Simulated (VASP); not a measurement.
# Si in VASP: relaxation of the atoms with PBE+D3(BJ)

Aim: the relaxation of the atoms of Si with PBE+D3(BJ).

All numbers are computed with VASP 6.6.1; they aren't measurements. Logs are shortened: lines on timing, memory, paths and dates and some standing lists are left out, and cuts for length are marked.

**1. The cell of the first run**

The cell holds a slab with vacuum, 4 atoms: a = 3.848 Å, b = 3.848 Å, c = 18.442 Å, α = 90.00°, β = 90.00°, γ = 120.00°.

**2. Relaxation of the atoms, PBE+D3(BJ)**

File INCAR:

```
SYSTEM = Si
PREC = Accurate ; ENCUT = 450
EDIFF = 1E-7 ; ISMEAR = 0
SIGMA = 0.1 ; LREAL = .FALSE.
LASPH = .TRUE. ; NELM = 120
ALGO = Normal ; ISIF = 2
LWAVE = .FALSE. ; LCHARG = .FALSE.
LDIPOL = .TRUE. ; IDIPOL = 3
DIPOL = 0.5 0.5 0.381 ; GGA = PE
IVDW = 12 ; IBRION = 2
NSW = 40 ; EDIFFG = -0.003
GGA_COMPAT = .FALSE. ; NELMIN = 4
NELMDL = -8
```

File KPOINTS:

```
Automatic mesh
0
G
  9 9 1
  0 0 0
```

File POSCAR:

```
Si
1.0
    3.8475254764      0.0000000000      0.0000000000
   -1.9237627382      3.3320548043      0.0000000000
    0.0000000000      0.0000000000     18.4415958250
Si
4
Selective dynamics
Direct
    0.3333333333      0.6666666667      0.2695427207  F F T
    0.6666666667      0.3333333333      0.2440135899  F F F
    0.6666666667      0.3333333333      0.5173953445  F F T
    0.3333333333      0.6666666667      0.4918662137  F F T
```

Potentials or basis: VASP PAW PBE potentials, release 64 (Si).

Command:

```sh
> cat potpaw_PBE.64/Si/POTCAR > POTCAR
> mpirun -np 1 vasp_std > vasp.out
```

OUTCAR:

```text
SYSTEM = Si
   PREC = Accurate
   ENCUT = 450
   EDIFF = 1E-7
   ISMEAR = 0
   LREAL = .FALSE.
   LASPH = .TRUE.
   NELM = 120
   ISIF = 2
   GGA = PE
   IVDW = 12
   IBRION = 2
   NSW = 40
   EDIFFG = -0.003
   NELMIN = 4
   NELMDL = -8
 IVDW          = 12

 ion  position               nearest neighbor table
   1  0.333  0.667  0.270-   2 2.27   2 2.27   2 2.27
   2  0.667  0.333  0.244-   1 2.27   1 2.27   1 2.27
   3  0.667  0.333  0.517-   4 2.27   4 2.27   4 2.27
   4  0.333  0.667  0.492-   3 2.27   3 2.27   3 2.27

  LATTYP: Found a hexagonal cell.
 ALAT       =     3.8475254764
 C/A-ratio  =     4.7931055787

  Lattice vectors:

 A1 = (   3.8475254764,   0.0000000000,   0.0000000000)
 A2 = (  -1.9237627382,   3.3320548043,   0.0000000000)
 A3 = (   0.0000000000,   0.0000000000,  18.4415958250)

Analysis of symmetry for initial positions (statically):
=====================================================================
 Subroutine PRICEL returns:
 Original cell was already a primitive cell.

 Routine SETGRP: Setting up the symmetry group for a
 hexagonal supercell.

 Subroutine GETGRP returns: Found 12 space group operations
 (whereof  6 operations were pure point group operations)
 out of a pool of 24 trial point group operations.

The static configuration has the point symmetry C_3v.
 The point group associated with its full space group is D_3h.

Analysis of symmetry for dynamics (positions and initial velocities):
=====================================================================
 Subroutine PRICEL returns:
 Original cell was already a primitive cell.

 Routine SETGRP: Setting up the symmetry group for a
 hexagonal supercell.

 Subroutine GETGRP returns: Found 12 space group operations
 (whereof  6 operations were pure point group operations)
 out of a pool of 24 trial point group operations.

The dynamic configuration has the point symmetry C_3v.
 The point group associated with its full space group is D_3h.

Analysis of constrained symmetry for selective dynamics:
=====================================================================
 Subroutine PRICEL returns:
 Original cell was already a primitive cell.

 Routine SETGRP: Setting up the symmetry group for a
 hexagonal supercell.

 Subroutine GETGRP returns: Found  6 space group operations
 (whereof  6 operations were pure point group operations)
 out of a pool of 24 trial point group operations.

The constrained configuration has the point symmetry C_3v.

 Subroutine INISYM returns: Found  6 space group operations
 (whereof  6 operations are pure point group operations),
 and found     1 'primitive' translations

----------------------------------------------------------------------------------------

                                     Primitive cell

  volume of cell :     236.4243

  direct lattice vectors                    reciprocal lattice vectors
     3.847525476  0.000000000  0.000000000     0.259907311  0.150057556  0.000000000
    -1.923762738  3.332054804  0.000000000     0.000000000  0.300115112  0.000000000
     0.000000000  0.000000000 18.441595825     0.000000000  0.000000000  0.054225242

  length of vectors
     3.847525476  3.847525476 18.441595825     0.300115112  0.300115112  0.054225242

  position of ions in fractional coordinates (direct lattice)
     0.333333333  0.666666667  0.269542721
     0.666666667  0.333333333  0.244013590
     0.666666667  0.333333333  0.517395345
     0.333333333  0.666666667  0.491866214

  ion indices of the primitive-cell ions
   primitive index   ion index
                 1           1
                 2           2
                 3           3
                 4           4

----------------------------------------------------------------------------------------

 KPOINTS: Automatic mesh

[... 28 lines left out ...]
  0.444444 -0.000000  0.000000      6.000000
  0.111111  0.111111  0.000000      6.000000
  0.222222  0.111111  0.000000     12.000000
  0.333333  0.111111  0.000000     12.000000
  0.444444  0.111111  0.000000      6.000000
  0.222222  0.222222  0.000000      6.000000
  0.333333  0.222222  0.000000     12.000000
  0.333333  0.333333  0.000000      2.000000
   k-points           NKPTS =     12   k-points in BZ     NKDIM =     12   number of bands    NBANDS=     12
   number of dos      NEDOS =    301   number of ions     NIONS =      4
   total plane-waves  NPLWV = 100352
   dimension x,y,z NGX =    28 NGY =   28 NGZ =  128
   dimension x,y,z NGXF=    56 NGYF=   56 NGZF=  256
   ions per type =               4
   NGX,Y,Z   is equivalent  to a cutoff of  12.10, 12.10, 11.54 a.u.
   NGXF,Y,Z  is equivalent  to a cutoff of  24.20, 24.20, 23.08 a.u.
 SYSTEM =  Si
   PREC   = accura    normal or accurate (medium, high low for compatibility)
   ISTART =      0    job   : 0-new  1-cont  2-samecut
   ICHARG =      2    charge: 1-file 2-atom 10-const
   ISPIN  =      1    spin polarized calculation?
   LNONCOLLINEAR =      F non collinear calculations
   LSORBIT =      F    spin-orbit coupling
   LASPH  =      T    aspherical Exc in radial PAW
   ENCUT  =  450.0 eV  33.07 Ry    5.75 a.u.   6.65  6.65 31.90*2*pi/ulx,y,z
   NELM   =    120;   NELMIN=  4; NELMDL= -8     # of ELM steps
   EDIFF  = 0.1E-06   stopping-criterion for ELM
   LREAL  =      F    real-space projection
   EDIFFG = -.3E-02   stopping-criterion for IOM
   NSW    =     40    number of steps for IOM
   IBRION =      2    ionic relax: 0-MD 1-quasi-New 2-CG
   NFREE  =      1    steps in history (QN), initial steepest desc. (CG)
   ISIF   =      2    stress and relaxation
   ISYM   =      2    0-nonsym 1-usesym 2-fastsym
   POTIM  = 0.5000    time-step for ionic-motion
   TEBEG  =    0.0;   TEEND  =   0.0 temperature during run
   PSTRESS=    0.0 pullay stress
   NELECT =      16.0000    total number of electrons
   NUPDOWN=      -1.0000    fix difference up-down
   EMIN   =  10.00;   EMAX   =-10.00  energy-range for DOS
   EFERMI =   0.00;   METHOD = LEGACY
   ISMEAR =     0;   SIGMA  =   0.10  broadening in eV -4-tet -1-fermi 0-gaus
   EFERMI_NEDOS =   21; number of points for ismear=-14 and -15
   IALGO  =     38    algorithm
   IMIX   =      4    mixing-type and parameters
     AMIX     =   0.40;   BMIX     =  1.00
     AMIX_MAG =   1.60;   BMIX_MAG =  1.00
  volume/ion in A,a.u.               =      59.11       398.87
  Fermi-wavevector in a.u.,A,eV,Ry     =   0.667141  1.260713  6.055637  0.445077
  Thomas-Fermi vector in A             =   1.741657
   LORBIT       =      0    0 simple, 1 ext, 2 COOP (PROOUT), +10 PAW based schemes
   GGA     = PE    functional components
   LHFCALC =     F    Hartree Fock is set to
   AEXX    =    0.0000 exact exchange contribution
   IVDW    =    12    specifies the selected vdW correction
   LEPSILON=     F    determine dielectric tensor
   LRPA    =     F    only Hartree local field effects (RPA)
 conjugate gradient relaxation of ions
 non-spin polarized calculation
 Gauss-broadening in eV      SIGMA  =   0.10
  energy-cutoff  :      450.00
  volume of cell :      236.42
 maximum number of plane-waves:      5173
 NGX is ok and might be reduce to    28
   NGX = 13   NGY = 13   NGZ = 63

--------------------------------------- Ionic step        1  -------------------------------------------

 number of electron      15.9999999 magnetization

 Free energy of the ion-electron system (eV)
  ---------------------------------------------------
  ext. energy  EPLUGINS =         0.00000000
  ---------------------------------------------------
  free energy    TOTEN  =       -19.15668590 eV

  energy without entropy =      -19.15658498  energy(sigma->0) =      -19.15663544

------------------------ aborting loop because EDIFF is reached ----------------------------------------

 Edisp (eV)   -0.94772

 E8    (eV) :    -0.4015
[... 111 lines left out ...]
  FREE ENERGIE OF THE ION-ELECTRON SYSTEM (eV)
  ---------------------------------------------------
  free  energy   TOTEN  =       -20.1108885614 eV

  energy  without entropy=      -20.1107923484  energy(sigma->0) =      -20.11084045

 vacuum level on the upper side and lower side of the slab       (xc-potential included)         0.015        -0.043

[... ionic steps 4 to 37 ...]

--------------------------------------- Ionic step       38  -------------------------------------------

 number of electron      15.9999999 magnetization

------------------------ aborting loop because EDIFF is reached ----------------------------------------
[... 73 lines left out ...]
  FREE ENERGIE OF THE ION-ELECTRON SYSTEM (eV)
  ---------------------------------------------------
  free  energy   TOTEN  =       -20.5371759677 eV

  energy  without entropy=      -20.5309664450  energy(sigma->0) =      -20.53407121

 dipolmoment           0.000000      0.000000     -0.000057 electrons x Angstroem

--------------------------------------- Ionic step       40  -------------------------------------------

 number of electron      15.9999999 magnetization

 dipolmoment           0.000000      0.000000      0.000078 electrons x Angstroem

 Free energy of the ion-electron system (eV)
  ---------------------------------------------------
  ext. energy  EPLUGINS =         0.00000000
  ---------------------------------------------------
  free energy    TOTEN  =       -19.52095194 eV

  energy without entropy =      -19.51474023  energy(sigma->0) =      -19.51784609

 E-fermi :  -1.1069     XC(G=0):  -3.9885

 val. band max:       -1.1666021598   @ k =   0.2222   0.2222   0.0000
 cond. band min:      -1.0452773140   @ k =   0.3333   0.0000   0.0000
 fundamental gap:      0.1213248458
 Fermi energy:        -1.1068993733

 k-point     1 :       0.0000    0.0000    0.0000
  band No.  band energies     occupation
      1     -12.7003      2.00000
      2     -11.4452      2.00000
      3      -6.1800      2.00000
      4      -2.4734      2.00000
      5      -2.3554      2.00000
      6      -2.3554      2.00000
      7      -1.5530      2.00000
      8      -1.5530      2.00000
      9      -0.2082      0.00000
     10       1.1095      0.00000
     11       1.5899      0.00000
     12       1.5899      0.00000
[... 153 lines left out ...]
      1      -9.8469      2.00000
      2      -9.0426      2.00000
      3      -8.3174      2.00000
      4      -7.9877      2.00000
      5      -5.8112      2.00000
      6      -4.8288      2.00000
      7      -3.4138      2.00000
      8      -2.0861      2.00000
      9      -0.1805      0.00000
     10       1.5302      0.00000
     11       2.1933      0.00000
     12       4.2985      0.00000

------------------------ aborting loop because EDIFF is reached ----------------------------------------

 vacuum level on the upper side and lower side of the slab       (xc-potential included)        -0.074        -0.102

 Edisp (eV)   -1.01623

 E8    (eV) :    -0.4420

  FORCE on cell =-STRESS in cart. coord.  units (eV):
  Direction    XX          YY          ZZ          XY          YZ          ZX
  --------------------------------------------------------------------------------------
  -------------------------------------------------------------------------------------
  Total      -0.22033    -0.22033    -0.01997     0.00000     0.00000    -0.00000
  in kB      -1.49313    -1.49313    -0.13532     0.00000     0.00000    -0.00000
  external pressure =       -1.04 kB  Pullay stress =        0.00 kB
[... 19 lines left out ...]
  FREE ENERGIE OF THE ION-ELECTRON SYSTEM (eV)
  ---------------------------------------------------
  free  energy   TOTEN  =       -20.5371770047 eV

  energy  without entropy=      -20.5309652877  energy(sigma->0) =      -20.53407115

 reached required accuracy - stopping structural energy minimisation

 vacuum level on the upper side and lower side of the slab         3.519         3.491
```

Run time: 19 min. Hardware: 1 thread of Oxide Virtual Turin-like, shared host; peak memory 0.27 GiB.

Results:

```
Free energy                : -20.5372 eV
Energy gained by relaxing  : 108.2 meV/atom
Ionic steps                : 40
Band gap on the k mesh     : 0.12 eV (least direct gap 0.23 eV)
Dispersion energy per atom : -0.254 eV
```

Step by step:
```csv
step,energy change (eV),largest force on free atoms (eV/Å),pressure (GPa)
1,0.0000,0.1403,-0.21
2,-0.0018,0.1303,-0.24
3,-0.0065,0.0984,-0.32
4,-0.0115,0.1419,-0.49
5,-0.0118,0.1717,-0.55
6,-0.0149,0.1459,-0.55
7,-0.0212,0.1316,-0.58
8,-0.0185,0.3457,-0.62
9,-0.0227,0.2049,-0.59
10,-0.0256,0.1998,-0.59
11,-0.0343,0.1846,-0.58
12,-0.0509,0.1931,-0.55
13,-0.0847,0.3123,-0.52
14,-0.2376,0.6386,-0.37
15,-0.2783,0.7165,1.42
16,-0.2973,0.3557,0.15
17,-0.3042,0.3341,0.18
18,-0.3247,0.5134,-0.01
19,-0.4130,0.4618,-0.06
20,0.0557,3.9127,1.81
21,-0.4221,0.3623,-0.01
22,-0.4256,0.0926,0.12
23,-0.4264,0.1884,0.08
24,-0.4263,0.1410,0.10
25,-0.4282,0.0795,0.08
26,-0.4302,0.1513,0.03
27,-0.4311,0.1204,0.01
28,-0.4323,0.0733,-0.06
29,-0.4324,0.0706,-0.07
30,-0.4326,0.0344,-0.08
31,-0.4327,0.0185,-0.09
32,-0.4328,0.0101,-0.09
33,-0.4328,0.0072,-0.09
34,-0.4328,0.0049,-0.09
35,-0.4328,0.0036,-0.09
36,-0.4328,0.0066,-0.10
37,-0.4328,0.0053,-0.10
38,-0.4328,0.0034,-0.10
39,-0.4328,0.0038,-0.10
40,-0.4328,0.0012,-0.10
```

Final structure:
```yaml
crystal:
  lattice:
    - [3.84753, 0.00000, 0.00000]
    - [-1.92376, 3.33205, 0.00000]
    - [0.00000, 0.00000, 18.44160]
  atoms:
    - { symbol: Si, position: [0.33333, 0.66667, 0.27935] }
    - { symbol: Si, position: [0.66667, 0.33333, 0.24401] }
    - { symbol: Si, position: [0.66667, 0.33333, 0.44634] }
    - { symbol: Si, position: [0.33333, 0.66667, 0.41099] }
```

Levels at points of the mesh, in eV from the valence-band top:
| k point | band 4 | band 5 | band 6 | band 7 | band 8 | band 9 | band 10 | band 11 | band 12 |
| --- | --- | --- | --- | --- | --- | --- | --- | --- | --- |
| (0.00, 0.00, 0.00) | -1.31 | -1.19 | -1.19 | -0.39 | -0.39 | 0.96 | 2.28 | 2.76 | 2.76 |

Caveat: semilocal functionals underestimate gaps, and a narrow one can read as zero.
